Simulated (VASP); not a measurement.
Wanted: the native input for a VASP 6.6.1 run.

```yaml
Task: single point
Functional: LDA
Potentials_or_basis: VASP PAW LDA potentials, release 64 (Mg, O)
Cutoff: 520 eV
k_mesh: 9 × 9 × 1
Occupations: gaussian, width 0.02 eV
Spin: no spin polarisation
Dipole_correction: yes
Further_INCAR_settings: ALGO = Normal; EDIFF = 1e-06; NBANDS = 11; NELMDL = -8
```

The structure of MgO lies in POSCAR:

```
MgO
1.0
    3.2490000000      0.0000000000      0.0000000000
   -1.6245000000      2.8137165369      0.0000000000
    0.0000000000      0.0000000000     28.0000000000
Mg O
1 1
Direct
    0.3333333333      0.6666666667      0.5076607143
    0.6666666667      0.3333333333      0.4923392857
```

The input as run:

INCAR

```
SYSTEM = MgO
  PREC = Accurate
  ENCUT = 520
  EDIFF = 1E-6
  ISMEAR = 0
  SIGMA = 0.02
  LREAL = .False.
  LASPH = .True.
  NELM = 120
  ALGO = Normal
  ISIF = 2
  LWAVE = .False.
  LCHARG = .True.
  LDIPOL = .True.
  IDIPOL = 3
  DIPOL = 0.5 0.5 0.500
  GGA = CA
  LELF = .True.
  LVHAR = .True.
  LVACPOTAV = .True.
  NBANDS = 11
  GGA_COMPAT = .False.
  NELMDL = -8
```

KPOINTS

```
Automatic mesh
0
Gamma
  9 9 1
  0 0 0
```

Potentials or basis: VASP PAW LDA potentials, release 64 (Mg, O).

Launch:

```sh
$ cat potpaw_LDA.64/Mg/POTCAR potpaw_LDA.64/O/POTCAR > POTCAR
$ mpirun -np 1 vasp_std > vasp.out
```

It gave:

```yaml
Largest_force: 2.227 eV/Å
Band_gap_on_the_k_mesh: 2.23 eV (least direct gap 2.28 eV)
```

Wall time 55 s on 1 thread of Intel Xeon 8481C, on a shared host, peak memory 0.27 GiB.
